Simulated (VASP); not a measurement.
Runs of VASP 6.6.1 on GeF2. The structure is that of space group Fm-3m (No. 225), or close to it. The cells are those of the table. 

```csv
task,level,cell,cutoff (eV),smearing,gap on the mesh (eV),pressure (GPa)
relaxation of shape and atoms at fixed volume,PBE,"relaxed from a = 3.756 Å, angles 60.0°, 3 atoms",600,gaussian 0.02 eV,3.78,13.9
relaxation of shape and atoms at fixed volume,PBE,"relaxed from a = 3.798 Å, angles 60.0°, 3 atoms",600,gaussian 0.02 eV,3.79,9.4
relaxation of shape and atoms at fixed volume,PBE,"relaxed from a = 3.958 Å, angles 60.0°, 3 atoms",600,gaussian 0.02 eV,3.80,-2.6
relaxation of shape and atoms at fixed volume,PBE,"relaxed from a = 3.880 Å, angles 60.0°, 3 atoms",600,gaussian 0.02 eV,3.80,2.5
relaxation of cell and atoms,PBE,"relaxed from a = 3.919 Å, angles 60.0°, 3 atoms",600,gaussian 0.01 eV,3.80,0.0
single point,r2SCAN,"a = 3.919 Å, angles 60.0°, 3 atoms",660,gaussian 0.02 eV,4.23,(a)
single point,PBE,"a = 3.756 Å, angles 60.0°, 3 atoms",600,gaussian 0.02 eV,3.78,13.9
```

Alike in all rows: potentials or basis VASP PAW PBE potentials, release 64 (Ge_d, F); no spin polarisation; k mesh 6 × 6 × 6.

Question: Fill in the values left out.

Answer: (a) -3.5.

Caveats: the relaxation stopped at its first step, so nothing moved (at least some runs); the cell stands under tension (at least some runs); the PAW data sets were made with another functional, which shifts forces and pressure a little (at least some runs); the cell stands under pressure (at least some runs).

A k mesh can miss the band edges, and the runs leave out spin-orbit coupling on Ge.

Wall times with 3 atoms in the input: PBE cell relaxation (5 runs), 12 to 52 s each; PBE single point, 53 s; r2SCAN single point, 2.8 min. They ran on one MPI rank of Intel Xeon (Emerald Rapids) or Intel Xeon 8481C. Launch command: `mpirun -np 1 vasp_std > vasp.out`. This isn't a like-for-like benchmark. The hosts were shared, so the times are rough.
